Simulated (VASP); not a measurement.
A run of VASP 6.6.1:

Contents of INCAR:

```
  PREC = Accurate
  ENCUT = 400
  EDIFF = 1E-6
  ISMEAR = 1
  SIGMA = 0.1
  LREAL = F
  LASPH = T
  NELM = 120
  ALGO = Normal
  ISIF = 2
  LWAVE = F
  LCHARG = F
  GGA = PE
  NBANDS = 104
  GGA_COMPAT = F
```

The input KPOINTS:

```
regular mesh
0
Gamma
  4 4 2
```

The input POSCAR:

```
Ti14Sn
1.0
    5.8787149800      0.0000000600      0.0000000000
   -2.9393575400      5.0911164800      0.0000000000
    0.0000000000      0.0000000000      9.2970418700
Ti Sn
14 1
Direct
    0.1613082762      0.3391882952      0.1237684756
    0.3353862449      0.1642532910      0.8809555971
    0.1672312487      0.8394558555      0.1290246566
    0.3534046763      0.6742188486      0.3720070263
    0.1629663585      0.8281536620      0.6182057990
    0.3262630501      0.6693179615      0.8784391779
    0.6595460884      0.3308927391      0.1293040460
    0.8285457619      0.1458014870      0.3719855167
    0.6715954737      0.3355825026      0.6184217022
    0.8310904217      0.1735818566      0.8786861411
    0.6643163751      0.8347366600      0.1233464342
    0.8264987720      0.6702349212      0.3727591552
    0.6700434303      0.8303034343      0.6305949877
    0.8370815291      0.6615481229      0.8836659372
    0.1733691906      0.3275269658      0.6204434764
```

Potentials or basis: VASP PAW PBE potentials, release 64 (Ti_sv, Sn_d).

Launch:

```console
$ cat potpaw_PBE.64/Ti_sv/POTCAR potpaw_PBE.64/Sn_d/POTCAR > POTCAR
$ mpirun -np 1 vasp_std > vasp.out
```

Hardware: 1 thread of Intel(R) Xeon(R) 6975P-C (Granite Rapids), with other jobs on the host.

Q: Estimate the wall time of this run.

A: Run time: 9 min on 1 thread of Intel(R) Xeon(R) 6975P-C (Granite Rapids) (shared host), peak memory 0.46 GiB. Counts: scf iterations 23, k points 20.
